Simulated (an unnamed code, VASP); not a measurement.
One calculation of GaN, two programs

```
Ga N
1.0
     0.00000    2.25350    2.25350
     2.25350    0.00000    2.25350
     2.25350    2.25350    0.00000
Ga N
1 1
Direct
  0.00000 0.00000 0.00000
  0.25000 0.25000 0.25000
```

Alike in both runs: task single point; functional LDA; k mesh 8 × 8 × 8; occupations gaussian, width 0.1 eV; no spin polarisation.

|  | VASP | unnamed code |
| --- | --- | --- |
| version | VASP 6.6.1 | unnamed code |
| potentials or method | VASP PAW LDA potentials, release 64 (Ga_d, N), cutoff 520 eV | scalar-relativistic, plane waves, PAW |
| valence electrons in the cell | 18 | 18 |

VASP gave:

```
gap on the k mesh at the Fermi level (eV) : 1.75
least direct gap on the mesh (eV)         : 1.75
pressure (GPa)                            : -5.5
```

Task: Estimate the unnamed code's values.

Result: gap on the k mesh at the Fermi level (eV): 1.74; least direct gap on the mesh (eV): 1.74; pressure (GPa): -6.5.

LDA's correlation is that of Perdew and Zunger in VASP and of Perdew and Wang (1992) in the unnamed code.

How long it took:

|  | VASP | unnamed code |
| --- | --- | --- |
| wall time | not given | 0.56 s |
| run on | 1 core | 2 threads |
| processor | Intel Xeon 8259CL | Intel Xeon 6975P-C (Granite Rapids) |
| launch command | `mpirun -np 1 vasp_std > vasp.out` | `dft run input.yaml --threads 2 --pin off --max-ram 6144MiB --backend cpu --events-out ev --progress --plain --runs-dir out` |

Each run was timed once on a host shared with other jobs, which can slow it. A time includes anything else that the run computed. The unnamed code was a development build.
